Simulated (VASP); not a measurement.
Write the native input for VASP 6.6.1 that does the following.

| Item | Value |
| --- | --- |
| Task | single point |
| Functional | LDA |
| Potentials or basis | VASP PAW LDA potentials, release 64 (Cs_sv, Na_pv) |
| Cutoff | 500 eV |
| k mesh | 4 × 4 × 4 |
| Occupations | methfessel-paxton, width 0.1 eV |
| Spin | no spin polarisation |
| Dipole correction | no |
| Further INCAR settings | ALGO = Normal; EDIFF = 1e-06; NBANDS = 23 |

The structure of CsNa3 lies in POSCAR:

```
CsNa3
1.0
    0.0000000000      4.7311220000      4.7311220000
    4.7311220000      0.0000000000      4.7311220000
    4.7311220000      4.7311220000      0.0000000000
Cs Na
1 3
Direct
    0.0000000000      0.0000000000      0.0000000000
    0.2500000000      0.2500000000      0.2500000000
    0.7500000000      0.7500000000      0.7500000000
    0.4894316824      0.4894316824      0.5105683176
```

One way to write it, as run:

INCAR

```
PREC     = Accurate       # precision mode
ENCUT    = 500            # plane-wave cutoff, eV
EDIFF    = 1E-6           # SCF threshold, eV
ISMEAR   = 1              # smearing method
SIGMA    = 0.1            # smearing width, eV
LREAL    = F              # projectors in reciprocal space
LASPH    = T              # aspherical terms in the spheres
NELM     = 120            # most SCF steps
ALGO     = Normal         # electronic algorithm
ISIF     = 2              # what is computed and relaxed
LWAVE    = F              # write WAVECAR
LCHARG   = F              # write CHGCAR
NBANDS   = 23             # bands
GGA_COMPAT= F
```

KPOINTS

```
Automatic mesh
0
Gamma
  4 4 4
```

Potentials or basis: VASP PAW LDA potentials, release 64 (Cs_sv, Na_pv).

Command:

```bash
$ cat potpaw_LDA.64/Cs_sv/POTCAR potpaw_LDA.64/Na_pv/POTCAR > POTCAR
$ mpirun -np 1 vasp_std > vasp.out
```

It gave:

* Pressure: -0.6 GPa
* Largest force: 0.024 eV/Å
* Band gap on the k mesh: zero (bands 15 and 16 overlap by 1.64 eV)

Caveat: spin-orbit coupling is left out, which moves the levels of the heavy elements.

Wall time 43 s on 1 thread of Intel Xeon 8481C, on a shared host, peak memory 0.28 GiB.
